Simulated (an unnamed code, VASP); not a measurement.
CdTe: VASP beside the unnamed code

```
Cd Te
1.0
     0.01939    3.32330    3.29161
     3.32330    0.01939    3.29161
     3.34269    3.34269    0.00000
Cd Te
1 1
Direct
  0.00106 0.00106 0.99894
  0.24894 0.24894 0.25106
```

Change from the starting cell: strained cell.

Alike in both runs: functional PBE; k mesh 8 × 8 × 8; occupations gaussian, width 0.02 eV; no spin polarisation.

The unnamed code relaxed the structure, and its values are those at the end. VASP's run is a single point on that final structure, the one shown.

|  | VASP | unnamed code |
| --- | --- | --- |
| version | VASP 6.6.1 | unnamed code |
| potentials or method | VASP PAW PBE potentials, release 64 (Cd, Te), cutoff 500 eV | scalar-relativistic, plane waves, PAW |
| valence electrons in the cell | 18 | 36 |

|  | VASP | unnamed code | unnamed code less VASP |
| --- | --- | --- | --- |
| gap on the k mesh at the Fermi level (eV) | 0.56 | 0.56 | +0.002 |
| least direct gap on the mesh (eV) | 0.56 | 0.56 | +0.002 |
| pressure (GPa) | 0.0 | -0.1 | -0.11 |

VASP's potentials hold 18 valence electrons a cell and the unnamed code's 36, so a difference there can come from the potentials and not from the codes. The unnamed code's warnings: stress scf threshold loose.

Spin-orbit coupling is off throughout.

How long it took:

|  | VASP | unnamed code |
| --- | --- | --- |
| wall time | not given | 6.5 s |
| run on | 1 core | 4 threads |
| processor | Intel Xeon 8259CL | Intel Xeon Platinum 8259CL (Skylake/Cascade Lake) |
| launch command | `mpirun -np 1 vasp_std > vasp.out` | `dft run input.yaml --threads 4 --pin off --max-ram 8192MiB --backend cpu --events-out ev --progress --plain --runs-dir out` |

Each time is that of a single run on a host shared with other jobs, which can slow it. The unnamed code's time covers its whole relaxation, of 2 steps. The unnamed code was a development build. These times show the scale of the cost.
